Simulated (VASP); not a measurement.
# CdGeAs2 (I-42d) in VASP: electric field gradients with PBE

Aim: the electric field gradients of CdGeAs2 with PBE.

All numbers are computed with VASP 6.6.1; they aren't measurements. Logs are shortened: lines on timing, memory, paths and dates and some standing lists are left out, and cuts for length are marked.

## 1. The cell of the first run

It takes space group I-42d (No. 122, tetragonal). The conventional cell has a = 5.978 Å, b = 5.978 Å, c = 11.329 Å, α = 90.00°, β = 90.00°, γ = 90.00°. Within 3.5 Å of Cd (site symmetry -4) lie 4 As at 2.65 Å. Ge (site symmetry -4) has 4 As at 2.45 Å within 3.2 Å. As (site symmetry 2) has 2 Ge at 2.45 Å and 2 Cd at 2.65 Å within 3.2 Å.

## 2. Electric field gradients, PBE

INCAR reads:

```
SYSTEM = CdGeAs2
PREC = Accurate
ENCUT = 520
EDIFF = 1E-8
ISMEAR = -1
SIGMA = 0.02
LREAL = .FALSE.
LASPH = .TRUE.
NELM = 100
ALGO = Normal
ISIF = 2
LWAVE = .FALSE.
LCHARG = .FALSE.
GGA = PE
LEFG = .TRUE.
NBANDS = 46
```

KPOINTS reads:

```
Automatic mesh
0
G
  7 7 7
  0 0 0
```

POSCAR reads:

```
CdGeAs2
1.0
   -2.9888745628      2.9888745628      5.6642966801
    2.9888745628     -2.9888745628      5.6642966801
    2.9888745628      2.9888745628     -5.6642966801
Cd Ge As
2 2 4
Direct
    0.2500000000      0.7500000000      0.5000000000
    0.5000000000      0.5000000000      0.0000000000
    0.0000000000      0.0000000000      0.0000000000
    0.7500000000      0.2500000000      0.5000000000
    0.8750000000      0.3462175700      0.9712175700
    0.6537824300      0.6250000000      0.5287824300
    0.3750000000      0.9037824300      0.0287824300
    0.0962175700      0.1250000000      0.4712175700
```

Potentials or basis: VASP PAW PBE potentials, release 64 (Cd, Ge_d, As).

Launch:

```
$ cat potpaw_PBE.64/Cd/POTCAR potpaw_PBE.64/Ge_d/POTCAR potpaw_PBE.64/As/POTCAR > POTCAR
$ mpirun -np 1 vasp_std > vasp.out
```

OUTCAR:

```text
SYSTEM = CdGeAs2
   PREC = Accurate
   ENCUT = 520
   EDIFF = 1E-8
   ISMEAR = -1
   LREAL = .FALSE.
   LASPH = .TRUE.
   NELM = 100
   ISIF = 2
   GGA = PE

 ion  position               nearest neighbor table
   1  0.250  0.750  0.500-   7 2.65   6 2.65   8 2.65   5 2.65
   2  0.500  0.500  0.000-   6 2.65   5 2.65   7 2.65   8 2.65
   3  0.000  0.000  0.000-   6 2.45   5 2.45   7 2.45   8 2.45
   4  0.750  0.250  0.500-   7 2.45   6 2.45   5 2.45   8 2.45
   5  0.875  0.346  0.971-   3 2.45   4 2.45   1 2.65   2 2.65
   6  0.654  0.625  0.529-   3 2.45   4 2.45   1 2.65   2 2.65
   7  0.375  0.904  0.029-   4 2.45   3 2.45   2 2.65   1 2.65
   8  0.096  0.125  0.471-   3 2.45   4 2.45   2 2.65   1 2.65

  LATTYP: Found a body centered tetragonal cell.
 ALAT       =     5.9777491256
 C/A-ratio  =     1.8951269319

  Lattice vectors:

 A1 = (  -2.9888745628,   2.9888745628,   5.6642966801)
 A2 = (   2.9888745628,  -2.9888745628,   5.6642966801)
 A3 = (   2.9888745628,   2.9888745628,  -5.6642966801)

Analysis of symmetry for initial positions (statically):
=====================================================================
 Subroutine PRICEL returns:
 Original cell was already a primitive cell.

 Routine SETGRP: Setting up the symmetry group for a
 body centered tetragonal supercell.

 Subroutine GETGRP returns: Found  8 space group operations
 (whereof  4 operations were pure point group operations)
 out of a pool of 16 trial point group operations.

The static configuration has the point symmetry S_4 .
 The point group associated with its full space group is D_2d.

Analysis of symmetry for dynamics (positions and initial velocities):
=====================================================================
 Subroutine PRICEL returns:
 Original cell was already a primitive cell.

 Routine SETGRP: Setting up the symmetry group for a
 body centered tetragonal supercell.

 Subroutine GETGRP returns: Found  8 space group operations
 (whereof  4 operations were pure point group operations)
 out of a pool of 16 trial point group operations.

The dynamic configuration has the point symmetry S_4 .
 The point group associated with its full space group is D_2d.

 Subroutine INISYM returns: Found  8 space group operations
 (whereof  4 operations are pure point group operations),
 and found     1 'primitive' translations

----------------------------------------------------------------------------------------

                                     Primitive cell

  volume of cell :     202.4051

  direct lattice vectors                    reciprocal lattice vectors
    -2.988874563  2.988874563  5.664296680     0.000000000  0.167287047  0.088272212
     2.988874563 -2.988874563  5.664296680     0.167287047  0.000000000  0.088272212
     2.988874563  2.988874563 -5.664296680     0.167287047  0.167287047  0.000000000

  length of vectors
     7.067602082  7.067602082  7.067602082     0.189147931  0.189147931  0.236579611

  position of ions in fractional coordinates (direct lattice)
     0.250000000  0.750000000  0.500000000
     0.500000000  0.500000000  0.000000000
     0.000000000  0.000000000  0.000000000
     0.750000000  0.250000000  0.500000000
     0.875000000  0.346217570  0.971217570
     0.653782430  0.625000000  0.528782430
     0.375000000  0.903782430  0.028782430
     0.096217570  0.125000000  0.471217570

  ion indices of the primitive-cell ions
   primitive index   ion index
                 1           1
                 2           2
                 3           3
                 4           4
                 5           5
                 6           6
                 7           7
                 8           8

----------------------------------------------------------------------------------------

 KPOINTS: Automatic mesh

Automatic generation of k-mesh.
 Grid dimensions read from file:
[... 70 lines left out ...]
   NFREE  =      0    steps in history (QN), initial steepest desc. (CG)
   ISIF   =      2    stress and relaxation
   ISYM   =      2    0-nonsym 1-usesym 2-fastsym
   POTIM  = 0.5000    time-step for ionic-motion
   TEBEG  =    0.0;   TEEND  =   0.0 temperature during run
   PSTRESS=    0.0 pullay stress
   NELECT =      72.0000    total number of electrons
   NUPDOWN=      -1.0000    fix difference up-down
   EMIN   =  10.00;   EMAX   =-10.00  energy-range for DOS
   EFERMI =   0.00;   METHOD = LEGACY
   ISMEAR =    -1;   SIGMA  =   0.02  broadening in eV -4-tet -1-fermi 0-gaus
   EFERMI_NEDOS =   21; number of points for ismear=-14 and -15
   IALGO  =     38    algorithm
   IMIX   =      4    mixing-type and parameters
     AMIX     =   0.40;   BMIX     =  1.00
     AMIX_MAG =   1.60;   BMIX_MAG =  1.00
  volume/ion in A,a.u.               =      25.30       170.74
  Fermi-wavevector in a.u.,A,eV,Ry     =   1.159966  2.192018 18.306922  1.345521
  Thomas-Fermi vector in A             =   2.296553
   LORBIT       =      0    0 simple, 1 ext, 2 COOP (PROOUT), +10 PAW based schemes
   GGA     = PE    functional components
   LHFCALC =     F    Hartree Fock is set to
   AEXX    =    0.0000 exact exchange contribution
   IVDW    =     0    specifies the selected vdW correction
   LEPSILON=     F    determine dielectric tensor
   LRPA    =     F    only Hartree local field effects (RPA)
 non-spin polarized calculation
  energy-cutoff  :      520.00
  volume of cell :      202.41
 maximum number of plane-waves:      5472
 NGX is ok and might be reduce to    54

 number of electron      72.0000010 magnetization

 Free energy of the ion-electron system (eV)
  ---------------------------------------------------
  ext. energy  EPLUGINS =         0.00000000
  ---------------------------------------------------
  free energy    TOTEN  =       -29.90250489 eV

  energy without entropy =      -29.90243531  energy(sigma->0) =      -29.90247010

 E-fermi :   2.9809     XC(G=0):  -9.3134

 val. band max:        2.8833771841   @ k =   0.1429  -0.0000   0.0000
 cond. band min:       3.0353625158   @ k =   0.0000   0.0000   0.0000
 fundamental gap:      0.1519853317
 Fermi energy:         2.9808768574

 k-point     1 :       0.0000    0.0000    0.0000
  band No.  band energies     occupation
      1     -21.9227      2.00000
      2     -21.9226      2.00000
      3     -21.9226      2.00000
      4     -21.9187      2.00000
      5     -21.9158      2.00000
      6     -21.9158      2.00000
[... 1165 lines left out ...]
     45       7.8013      0.00000
     46       8.1513      0.00000

 [... further k-points ...]

------------------------ aborting loop because EDIFF is reached ----------------------------------------

  FORCE on cell =-STRESS in cart. coord.  units (eV):
  Direction    XX          YY          ZZ          XY          YZ          ZX
  --------------------------------------------------------------------------------------
  -------------------------------------------------------------------------------------
  Total        3.0634422      3.0634422      2.9159670      0.0000000     -0.0000000      0.0000000
  in kB       24.2492832     24.2492832     23.0819146      0.0000000     -0.0000000      0.0000000
  external PRESSURE =      23.8601603 kB  Pullay stress =       0.0000000 kB

 VOLUME and BASIS-vectors are now :
 -----------------------------------------------------------------------------
  energy-cutoff  :      520.00
  volume of cell :      202.41
      direct lattice vectors                 reciprocal lattice vectors
    -2.988874563  2.988874563  5.664296680     0.000000000  0.167287047  0.088272212
     2.988874563 -2.988874563  5.664296680     0.167287047  0.000000000  0.088272212
     2.988874563  2.988874563 -5.664296680     0.167287047  0.167287047  0.000000000

 POSITION                                       TOTAL-FORCE (eV/Angst)
 -----------------------------------------------------------------------------------
      2.98887     -0.00000      2.83215        -0.000000     -0.000000      0.000000
      0.00000      0.00000      5.66430         0.000000      0.000000      0.000000
      0.00000      0.00000      0.00000         0.000000     -0.000000     -0.000000
     -0.00000      2.98887      2.83215        -0.000000      0.000000     -0.000000
      1.32238      4.48331      1.41607         0.133660      0.000000     -0.000000
      1.49444      1.66649      4.24822         0.000000     -0.133660      0.000000
      1.66649     -1.49444      7.08037        -0.133660      0.000000      0.000000
      1.49444      1.32238     -1.41607         0.000000      0.133660     -0.000000
 -----------------------------------------------------------------------------------
    total drift:                               -0.000002     -0.000002     -0.000000

  FREE ENERGIE OF THE ION-ELECTRON SYSTEM (eV)
  ---------------------------------------------------
  free  energy   TOTEN  =       -29.9025048857 eV

  energy  without entropy=      -29.9024353132  energy(sigma->0) =      -29.90247010

 Electric field gradients (V/A^2)
---------------------------------------------------------------------
 ion       V_xx      V_yy      V_zz      V_xy      V_xz      V_yz
---------------------------------------------------------------------
   1     -19.524   -19.524    39.049    -0.002    -0.001    -0.001
   2     -19.524   -19.524    39.049    -0.002    -0.001    -0.001
   3      -1.671    -1.671     3.342     0.004     0.002     0.002
   4      -1.671    -1.671     3.342     0.004     0.002     0.002
   5      19.441   -25.037     5.596     0.000     0.000  -138.801
   6     -25.037    19.441     5.596     0.000   138.801     0.000
   7      19.441   -25.037     5.596     0.000     0.000   138.801
   8     -25.037    19.441     5.596     0.000  -138.801     0.000
---------------------------------------------------------------------

 Electric field gradients after diagonalization (V/A^2)
 (convention: |V_zz| > |V_xx| > |V_yy|)
----------------------------------------------------------------------
 ion       V_xx      V_yy      V_zz     asymmetry (V_yy - V_xx)/ V_zz
----------------------------------------------------------------------
   1     -19.526   -19.522    39.049       0.000
   2     -19.526   -19.522    39.049       0.000
   3      -1.675    -1.667     3.342       0.002
   4      -1.675    -1.667     3.342       0.002
   5     129.923    19.441  -149.364       0.740
   6     129.923    19.441  -149.364       0.740
   7     129.923    19.441  -149.364       0.740
   8     129.923    19.441  -149.364       0.740
----------------------------------------------------------------------

           NMR quadrupolar parameters

 Cq : quadrupolar parameter    Cq=e*Q*V_zz/h
 eta: asymmetry parameters     (V_yy - V_xx)/ V_zz
 Q  : nuclear electric quadrupole moment in mb (millibarn)
----------------------------------------------------------------------
 ion       Cq(MHz)       eta       Q (mb)
----------------------------------------------------------------------
   1       0.094       0.000       1.000
   2       0.094       0.000       1.000
   3       0.008       0.002       1.000
   4       0.008       0.002       1.000
   5      -0.361       0.740       1.000
   6      -0.361       0.740       1.000
   7      -0.361       0.740       1.000
   8      -0.361       0.740       1.000
----------------------------------------------------------------------
```

Run time: 15 min. Hardware: 1 thread of Intel Xeon (Emerald Rapids), shared host; peak memory 0.62 GiB.

What came out:

```yaml
Free_energy: -29.9025 eV
Pressure: 2.4 GPa
Largest_force: 0.134 eV/Å
Band_gap_on_the_k_mesh: 0.15 eV (least direct gap 0.21 eV)
Largest_electric_field_gradient_by_atom: Cd +39.0; Ge +3.3; As -149.4 V/Å²
```

Forces on the atoms (eV/Å):
```
Cd   0.000  0.000  0.000
Cd   0.000  0.000  0.000
Ge   0.000  0.000  0.000
Ge   0.000  0.000  0.000
As   0.134  0.000  0.000
As   0.000 -0.134  0.000
As  -0.134  0.000  0.000
As   0.000  0.134  0.000
```

Levels at points of the mesh, in eV from the valence-band top:
```
           k point  band 34  band 35  band 36  band 37  band 38  band 39
(0.00, 0.00, 0.00)    -0.14    -0.06    -0.06     0.15     1.42     1.82
```

Electric field gradients, principal values (V/Å²):
| atom | least | middle | greatest (by size) |
| --- | --- | --- | --- |
| 1 Cd | -19.522 | -19.526 | 39.049 |
| 2 Cd | -19.522 | -19.526 | 39.049 |
| 3 Ge | -1.667 | -1.675 | 3.342 |
| 4 Ge | -1.667 | -1.675 | 3.342 |
| 5 As | 19.441 | 129.923 | -149.364 |
| 6 As | 19.441 | 129.923 | -149.364 |
| 7 As | 19.441 | 129.923 | -149.364 |
| 8 As | 19.441 | 129.923 | -149.364 |

Caveat: semilocal functionals underestimate gaps, and a narrow one can read as zero; without QUAD_EFG the Cq values of the log hold for a quadrupole moment of 1 mb, not for the nuclei. A k mesh can miss the band edges.
